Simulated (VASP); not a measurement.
# Zn16S15 (a cell with a defect) in VASP: a series of runs

Zn16S15 (a cell with a defect) is run at these levels: r2SCANh, PBE; tasks: single point.

All numbers are computed with VASP 6.6.1; they aren't measurements. Logs are shortened: lines on timing, memory, paths and dates and some standing lists are left out, and cuts for length are marked.

## 1. The cell of the first run

The cell holds a defect, 31 atoms: a = 9.429 Å, b = 9.429 Å, c = 9.429 Å, α = 109.47°, β = 109.47°, γ = 109.47°.

## 2. Single point, r2SCANh

POSCAR reads:

```
Zn16S15
1.0
   -5.4436607500      5.4436607500     -5.4436607500
    5.4436607500      5.4436607500      5.4436607500
    5.4436607500     -5.4436607500     -5.4436607500
Zn S
16 15
Direct
   -0.0141707000      0.0025125800      0.0393991300
   -0.0475331800      0.2266698200      0.7283711000
   -0.0010189300      0.4809046100      0.4951860600
    0.0071074400      0.7463578200      0.2393821600
    0.3006561500     -0.0076352700      0.7385219700
    0.2485715000      0.2436275700      0.5005574500
    0.1931994900      0.4385918700      0.1847480000
    0.2452730800      0.7419713000     -0.0010336800
    0.5414515100      0.0213182400      0.5229273700
    0.4948601800      0.2288260900      0.2431237600
    0.4867834400      0.4861875400     -0.0207727000
    0.5078991700      0.7635501100      0.8007523900
    0.7469713500     -0.0071123700      0.2612821500
    0.7469423200      0.2697633000      0.0088795700
    0.7469615000      0.5239954400      0.7421367200
    0.7470996600      0.7181808500      0.4562362100
   -0.2526359700     -0.0673610600      0.6473882400
   -0.0002824300      0.2367690800      0.5040431100
    0.0079383900      0.5036310200      0.2562289000
    0.0014338100      0.7588262300     -0.0077934700
    0.2634838200     -0.0068387000      0.4898989600
    0.2508819900      0.2455798300      0.2494083800
    0.2304175500      0.4766145400     -0.0266590800
    0.2429039000      0.7416561400      0.7454900700
    0.4941934600     -0.0160238800      0.2513104500
    0.4859658900      0.2426480400     -0.0047466000
    0.4924451900      0.5043179500      0.7376936300
    0.7468951800      0.0200678200      0.0220492500
    0.7469922700      0.2917882400      0.7705130500
    0.7469222400      0.4866311700      0.4833000300
    0.7469504300      0.7322203000      0.2209310600
```

INCAR.step1 reads:

```
SYSTEM = Zn16S15
PREC = Accurate
ENCUT = 440
EDIFF = 1E-5
ISMEAR = -1
SIGMA = 0.01
LREAL = Auto
LASPH = .True.
NELM = 120
ALGO = Normal
ISIF = 2
LWAVE = .True.
LCHARG = .False.
GGA = PE
NELECT = 280.0
NBANDS = 162
GGA_COMPAT = .False.
```

INCAR.step2 reads:

```
SYSTEM = Zn16S15
PREC = Accurate
ENCUT = 440
EDIFF = 1E-6
ISMEAR = -1
SIGMA = 0.01
LREAL = Auto
LASPH = .True.
NELM = 120
ALGO = Normal
ISIF = 2
LWAVE = .False.
LCHARG = .False.
METAGGA = R2SCAN
LHFCALC = .True.
AEXX = 0.1
LMIXTAU = .True.
PRECFOCK = Fast
ISTART = 1
NELECT = 280.0
NBANDS = 162
GGA_COMPAT = .False.
```

KPOINTS reads:

```
Automatic mesh
0
Gamma
  1 1 1
  0 0 0
```

Potentials or basis: VASP PAW PBE potentials, release 64 (Zn, S).

Command:

```bash
> cat potpaw_PBE.64/Zn/POTCAR potpaw_PBE.64/S/POTCAR > POTCAR
> cp INCAR.step1 INCAR
> mpirun -np 1 vasp_gam > vasp.out
> cp INCAR.step2 INCAR
> mpirun -np 1 vasp_gam > vasp.out
```

OUTCAR:

```text
SYSTEM = Zn16S15
   PREC = Accurate
   ENCUT = 440
   EDIFF = 1E-6
   ISMEAR = -1
   LREAL = Auto
   LASPH = .True.
   NELM = 120
   ISIF = 2
   METAGGA = R2SCAN
   LHFCALC = .True.
   AEXX = 0.1
   PRECFOCK = Fast
   ISTART = 1
   NELECT = 280.0

 ion  position               nearest neighbor table
   1  0.986  0.003  0.039-  20 2.26  28 2.27  22 2.30
   2  0.952  0.227  0.728-  18 2.33  29 2.33  23 2.44  17 2.46
   3  0.999  0.481  0.495-  18 2.33  19 2.36  30 2.36  24 2.38
   4  0.007  0.746  0.239-  19 2.35  31 2.36  20 2.36  21 2.37
   5  0.301  0.992  0.739-  21 2.25  26 2.26  24 2.27
   6  0.249  0.244  0.501-  18 2.34  27 2.34  22 2.38  21 2.38
   7  0.193  0.439  0.185-  23 2.25  19 2.26  22 2.27
   8  0.245  0.742  0.999-  25 2.34  20 2.34  24 2.38  23 2.38
   9  0.541  0.021  0.523-  25 2.33  29 2.33  21 2.44  17 2.46
  10  0.495  0.229  0.243-  25 2.33  26 2.36  30 2.36  22 2.38
  11  0.487  0.486  0.979-  26 2.35  31 2.36  27 2.36  23 2.37
  12  0.508  0.764  0.801-  27 2.25  28 2.27  24 2.30
  13  0.747  0.993  0.261-  18 2.33  25 2.33  28 2.35  31 2.36
  14  0.747  0.270  0.009-  29 2.33  26 2.34  19 2.34  28 2.40
  15  0.747  0.524  0.742-  29 2.29  20 2.33  27 2.33  30 2.35
  16  0.747  0.718  0.456-  17 2.21  31 2.27  30 2.28
  17  0.747  0.933  0.647-  16 2.21   2 2.46   9 2.46
  18  1.000  0.237  0.504-  13 2.33   2 2.33   3 2.33   6 2.34
  19  0.008  0.504  0.256-   7 2.26  14 2.34   4 2.35   3 2.36
  20  0.001  0.759  0.992-   1 2.26  15 2.33   8 2.34   4 2.36
  21  0.263  0.993  0.490-   5 2.25   4 2.37   6 2.38   9 2.44
  22  0.251  0.246  0.249-   7 2.27   1 2.30  10 2.38   6 2.38
  23  0.230  0.477  0.973-   7 2.25  11 2.37   8 2.38   2 2.44
  24  0.243  0.742  0.745-   5 2.27  12 2.30   3 2.38   8 2.38
  25  0.494  0.984  0.251-  13 2.33   9 2.33  10 2.33   8 2.34
  26  0.486  0.243  0.995-   5 2.26  14 2.34  11 2.35  10 2.36
  27  0.492  0.504  0.738-  12 2.25  15 2.33   6 2.34  11 2.36
  28  0.747  0.020  0.022-  12 2.27   1 2.27  13 2.35  14 2.40
  29  0.747  0.292  0.771-  15 2.29  14 2.33   9 2.33   2 2.33
  30  0.747  0.487  0.483-  16 2.28  15 2.35   3 2.36  10 2.36
  31  0.747  0.732  0.221-  16 2.27   4 2.36  11 2.36  13 2.36

  LATTYP: Found a body centered cubic cell.
 ALAT       =    10.8873215000

  Lattice vectors:

 A1 = (  -5.4436607500,   5.4436607500,  -5.4436607500)
 A2 = (   5.4436607500,   5.4436607500,   5.4436607500)
 A3 = (   5.4436607500,  -5.4436607500,  -5.4436607500)

Analysis of symmetry for initial positions (statically):
=====================================================================
 Subroutine PRICEL returns:
 Original cell was already a primitive cell.

 Routine SETGRP: Setting up the symmetry group for a
 body centered cubic supercell.

 Subroutine GETGRP returns: Found  1 space group operations
 (whereof  1 operations were pure point group operations)
 out of a pool of 48 trial point group operations.

The static configuration has the point symmetry C_1 .

Analysis of symmetry for dynamics (positions and initial velocities):
=====================================================================
 Subroutine PRICEL returns:
 Original cell was already a primitive cell.

 Routine SETGRP: Setting up the symmetry group for a
 body centered cubic supercell.

 Subroutine GETGRP returns: Found  1 space group operations
 (whereof  1 operations were pure point group operations)
 out of a pool of 48 trial point group operations.

The dynamic configuration has the point symmetry C_1 .

 Subroutine INISYM returns: Found  1 space group operations
 (whereof  1 operations are pure point group operations),
 and found     1 'primitive' translations

----------------------------------------------------------------------------------------

                                     Primitive cell

  volume of cell :     645.2576

  direct lattice vectors                    reciprocal lattice vectors
    -5.443660750  5.443660750 -5.443660750     0.000000000  0.091849956 -0.091849956
     5.443660750  5.443660750  5.443660750     0.091849956  0.091849956  0.000000000
     5.443660750 -5.443660750 -5.443660750     0.091849956  0.000000000 -0.091849956

  length of vectors
     9.428696998  9.428696998  9.428696998     0.129895453  0.129895453  0.129895453

  position of ions in fractional coordinates (direct lattice)
     0.985829300  0.002512580  0.039399130
     0.952466820  0.226669820  0.728371100
     0.998981070  0.480904610  0.495186060
     0.007107440  0.746357820  0.239382160
     0.300656150  0.992364730  0.738521970
     0.248571500  0.243627570  0.500557450
[... 23 lines left out ...]
     0.746922240  0.486631170  0.483300030
     0.746950430  0.732220300  0.220931060

  ion indices of the primitive-cell ions
   primitive index   ion index
                 1           1
                 2           2
                 3           3
                 4           4
                 5           5
                 6           6
[... 23 lines left out ...]
                30          30
                31          31

----------------------------------------------------------------------------------------

 KPOINTS: Automatic mesh

Automatic generation of k-mesh.
 Grid dimensions read from file:
 generate k-points for:    1    1    1

 Generating k-lattice:

  Cartesian coordinates                     Fractional coordinates (reciprocal lattice)
     0.000000000  0.091849956 -0.091849956     1.000000000  0.000000000  0.000000000
     0.091849956  0.091849956  0.000000000     0.000000000  1.000000000  0.000000000
     0.091849956  0.000000000 -0.091849956     0.000000000  0.000000000  1.000000000

  Length of vectors
     0.129895453  0.129895453  0.129895453

  Shift w.r.t. Gamma in fractional coordinates (k-lattice)
     0.000000000  0.000000000  0.000000000

 Subroutine IBZKPT returns following result:
 ===========================================

 Found      1 irreducible k-points:

 Following reciprocal coordinates:
            Coordinates               Weight
  0.000000  0.000000  0.000000      1.000000
   k-points           NKPTS =      1   k-points in BZ     NKDIM =      1   number of bands    NBANDS=    162
   number of dos      NEDOS =    301   number of ions     NIONS =     31
   total plane-waves  NPLWV = 343000
   dimension x,y,z NGX =    70 NGY =   70 NGZ =   70
   dimension x,y,z NGXF=   140 NGYF=  140 NGZF=  140
   ions per type =              16  15
   NGX,Y,Z   is equivalent  to a cutoff of  12.34, 12.34, 12.34 a.u.
   NGXF,Y,Z  is equivalent  to a cutoff of  24.68, 24.68, 24.68 a.u.
 SYSTEM =  Zn16S15
   PREC   = accura    normal or accurate (medium, high low for compatibility)
   ISTART =      1    job   : 0-new  1-cont  2-samecut
   ICHARG =      0    charge: 1-file 2-atom 10-const
   ISPIN  =      1    spin polarized calculation?
   LNONCOLLINEAR =      F non collinear calculations
   LSORBIT =      F    spin-orbit coupling
   LASPH  =      T    aspherical Exc in radial PAW
   ENCUT  =  440.0 eV  32.34 Ry    5.69 a.u.  16.13 16.13 16.13*2*pi/ulx,y,z
   NELM   =    120;   NELMIN=  2; NELMDL=  0     # of ELM steps
   EDIFF  = 0.1E-05   stopping-criterion for ELM
   LREAL  =      T    real-space projection
   EDIFFG = 0.1E-04   stopping-criterion for IOM
   NSW    =      0    number of steps for IOM
   IBRION =     -1    ionic relax: 0-MD 1-quasi-New 2-CG
   NFREE  =      0    steps in history (QN), initial steepest desc. (CG)
   ISIF   =      2    stress and relaxation
   ISYM   =      3    0-nonsym 1-usesym 2-fastsym
   POTIM  = 0.5000    time-step for ionic-motion
   TEBEG  =    0.0;   TEEND  =   0.0 temperature during run
   PSTRESS=    0.0 pullay stress
   NELECT =     280.0000    total number of electrons
   NUPDOWN=      -1.0000    fix difference up-down
   EMIN   =  10.00;   EMAX   =-10.00  energy-range for DOS
   EFERMI =   0.00;   METHOD = LEGACY
   ISMEAR =    -1;   SIGMA  =   0.01  broadening in eV -4-tet -1-fermi 0-gaus
   EFERMI_NEDOS =   21; number of points for ismear=-14 and -15
   IALGO  =     38    algorithm
   IMIX   =      1    mixing-type and parameters
     AMIX     =   0.40;   BMIX     =  1.00
     AMIX_MAG =   1.60;   BMIX_MAG =  1.00
  volume/ion in A,a.u.               =      20.81       140.46
  Fermi-wavevector in a.u.,A,eV,Ry     =   1.239414  2.342153 20.900556  1.536147
  Thomas-Fermi vector in A             =   2.373898
   LORBIT       =      0    0 simple, 1 ext, 2 COOP (PROOUT), +10 PAW based schemes
   METAGGA = R2SCAN    functional components
   LHFCALC =     T    Hartree Fock is set to
   PRECFOCK=fast      Normal, Fast or Accurate (Low or Medium for compatibility)
   ENCUT4O =  -1.0   cutoff for four orbital integrals eV
   NKREDX  =     1    reduce k-point grid by
   NKREDY  =     1    reduce k-point grid by
   NKREDZ  =     1    reduce k-point grid by
   AEXX    =    0.1000 exact exchange contribution
   HFSCREEN=    0.0000 screening length (either q_TF or 0.3 A-1)
   HFSCREENC=   0.0000 screening length for correlation (either q_TF or 0.3 A-1)
   ENCUTFOCK=  -1.0 apply spherical cutoff to Coloumb kernel
   IVDW    =     0    specifies the selected vdW correction
   LEPSILON=     F    determine dielectric tensor
   LRPA    =     F    only Hartree local field effects (RPA)
 non-spin polarized calculation
  energy-cutoff  :      440.00
  volume of cell :      645.26
 maximum number of plane-waves:      6786
 NGX is ok and might be reduce to    70
  NGX = 36; NGY = 36; NGZ = 36

 number of electron     280.0000017 magnetization

 Free energy of the ion-electron system (eV)
  ---------------------------------------------------
  ext. energy  EPLUGINS =         0.00000000
  ---------------------------------------------------
  free energy    TOTEN  =      -288.71530517 eV

  energy without entropy =     -288.71530517  energy(sigma->0) =     -288.71530517

 E-fermi :   1.3002     XC(G=0):  -8.9985

 val. band max:        1.0116117198   @ k =   0.0000   0.0000   0.0000
 cond. band min:       3.7934820776   @ k =   0.0000   0.0000   0.0000
 fundamental gap:      2.7818703578
 Fermi energy:         1.3001633726

 k-point     1 :       0.0000    0.0000    0.0000
  band No.  band energies     occupation
      1     -13.0061      2.00000
      2     -12.3278      2.00000
      3     -12.2498      2.00000
      4     -12.2193      2.00000
      5     -12.2105      2.00000
      6     -12.2018      2.00000
[... 144 lines left out ...]
    151       6.5049      0.00000
    152       6.5417      0.00000
 [bands above 152 left out]

------------------------ aborting loop because EDIFF is reached ----------------------------------------

  FORCE on cell =-STRESS in cart. coord.  units (eV):
  Direction    XX          YY          ZZ          XY          YZ          ZX
  --------------------------------------------------------------------------------------
  -------------------------------------------------------------------------------------
  Total      -12.5998188    -21.0567019    -21.0554546     -1.1182610      0.4372842     -1.1646794
  in kB      -31.2854016    -52.2838770    -52.2807798     -2.7766467      1.0857785     -2.8919038
  external PRESSURE =     -45.2833528 kB  Pullay stress =       0.0000000 kB

 VOLUME and BASIS-vectors are now :
 -----------------------------------------------------------------------------
  energy-cutoff  :      440.00
  volume of cell :      645.26
      direct lattice vectors                 reciprocal lattice vectors
    -5.443660750  5.443660750 -5.443660750     0.000000000  0.091849956 -0.091849956
     5.443660750  5.443660750  5.443660750     0.091849956  0.091849956  0.000000000
     5.443660750 -5.443660750 -5.443660750     0.091849956  0.000000000 -0.091849956

 POSITION                                       TOTAL-FORCE (eV/Angst)
 -----------------------------------------------------------------------------------
     -5.13837      5.16572     -5.56732         0.004845     -0.052301     -0.025053
      0.01401      2.45381     -7.91600         0.047452     -0.018443      0.064786
     -0.12461      5.36037     -5.51586        -0.000915     -0.002112      0.019836
      5.32734      2.79849      2.72111        -0.009359     -0.019503      0.007928
      7.78569      3.01850     -0.25484        -0.033003      0.042058     -0.031909
      2.69795     -0.04550     -2.75178        -0.010512      0.019358     -0.023647
[... 23 lines left out ...]
      1.21399      4.08412     -4.04786         0.003747      0.017045      0.017664
      1.12249      6.84943     -1.28286         0.028821     -0.008070     -0.006304
 -----------------------------------------------------------------------------------
    total drift:                               -0.018677     -0.020901      0.015383

  FREE ENERGIE OF THE ION-ELECTRON SYSTEM (eV)
  ---------------------------------------------------
  free  energy   TOTEN  =      -288.7153051690 eV

  energy  without entropy=     -288.7153051690  energy(sigma->0) =     -288.71530517
```

Run time: 53 min. Hardware: 1 thread of Intel Xeon 8259CL, shared host; peak memory 0.84 GiB.

What came out:

```
Free energy   : -288.7153 eV
Largest force : 0.143 eV/Å
```

Forces on the atoms (eV/Å):
```
Zn   0.005 -0.052 -0.025
Zn   0.047 -0.018  0.065
Zn  -0.001 -0.002  0.020
Zn  -0.009 -0.020  0.008
Zn  -0.033  0.042 -0.032
Zn  -0.011  0.019 -0.024
Zn  -0.029 -0.033  0.031
Zn   0.008 -0.016  0.010
Zn   0.028  0.076 -0.015
Zn   0.012  0.013  0.011
Zn  -0.010  0.002 -0.009
Zn   0.015 -0.015 -0.029
Zn  -0.002  0.013  0.005
Zn  -0.014  0.001 -0.002
Zn   0.008 -0.016 -0.025
Zn  -0.007  0.003  0.007
S   -0.123  0.049  0.054
S   -0.012 -0.029  0.021
S   -0.029  0.012 -0.003
S    0.021 -0.010  0.012
S    0.056 -0.044 -0.035
S    0.020 -0.005  0.061
S    0.055 -0.036 -0.044
S    0.020  0.063 -0.003
S   -0.012  0.023 -0.031
S   -0.028 -0.004  0.010
S    0.020  0.011 -0.011
S    0.008 -0.037 -0.039
S   -0.036  0.001  0.001
S    0.004  0.017  0.018
S    0.029 -0.008 -0.006
```

Caveat: the k points lie up to 0.82 Å⁻¹ apart, too coarse for converged energies, forces and pressures; the cell carries a net charge on a neutralising background, which shifts energy and pressure; the cell is charged against a uniform background, so pressure and absolute levels hang on convention; the PAW data sets were made with another functional, which shifts forces and pressure a little.

(Part 1 of 2 ends here.)
